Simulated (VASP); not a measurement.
Set up this calculation in VASP 6.6.1, as the native input.

```
Task                   : single point
Functional             : PBE
Potentials or basis    : VASP PAW PBE potentials, release 64 (Ba_sv, Zr_sv, O_h)
Cutoff                 : 1340 eV
k mesh                 : 6 × 6 × 6
Occupations            : gaussian, width 0.05 eV
Spin                   : no spin polarisation
Dipole correction      : no
Further INCAR settings : ALGO = Normal; EDIFF = 1e-06; NBANDS = 28
```

The structure of BaZrO3 lies in POSCAR:

```
BaZrO3
1.0
    4.2053111333      0.0000000000      0.0000000000
    0.0000000000      4.2053111333      0.0000000000
    0.0000000000      0.0000000000      4.1635368263
Ba Zr O
1 1 3
Direct
    0.0000000000      0.0000000000      0.0000000000
    0.5000000000      0.5000000000      0.5000000000
    0.0000000000      0.5000000000      0.5000000000
    0.5000000000      0.0000000000      0.5000000000
    0.5000000000      0.5000000000      0.0000000000
```

These files were run (other wordings do the same):

INCAR

```
PREC     = Accurate       # precision mode
ENCUT    = 1340           # plane-wave cutoff, eV
EDIFF    = 1E-6           # SCF threshold, eV
ISMEAR   = 0              # smearing method
SIGMA    = 0.05           # smearing width, eV
LREAL    = F              # projectors in reciprocal space
LASPH    = T              # aspherical terms in the spheres
NELM     = 120            # most SCF steps
ALGO     = Normal         # electronic algorithm
ISIF     = 2              # what is computed and relaxed
LWAVE    = F              # write WAVECAR
LCHARG   = T              # write CHGCAR
GGA      = PE             # functional
LELF     = T              # ELF
LVHAR    = T            
NBANDS   = 28             # bands
GGA_COMPAT= F
```

KPOINTS

```
Automatic mesh
0
Gamma
  6 6 6
```

Potentials or basis: VASP PAW PBE potentials, release 64 (Ba_sv, Zr_sv, O_h).

Command:

```bash
$ cat potpaw_PBE.64/Ba_sv/POTCAR potpaw_PBE.64/Zr_sv/POTCAR potpaw_PBE.64/O_h/POTCAR > POTCAR
$ mpirun -np 1 vasp_std > vasp.out
```

It gave:

| Item | Value |
| --- | --- |
| Pressure | 5.0 GPa |
| Band gap on the k mesh | 3.16 eV (least direct gap 3.37 eV) |

Caveat: the cell stands under pressure; spin-orbit coupling is left out, which moves the levels of the heavy elements.

It took 6.8 min on 1 thread of AMD EPYC 7R43 64-Core Processor (Zen 3), with other jobs on the host, peak memory 0.54 GiB.
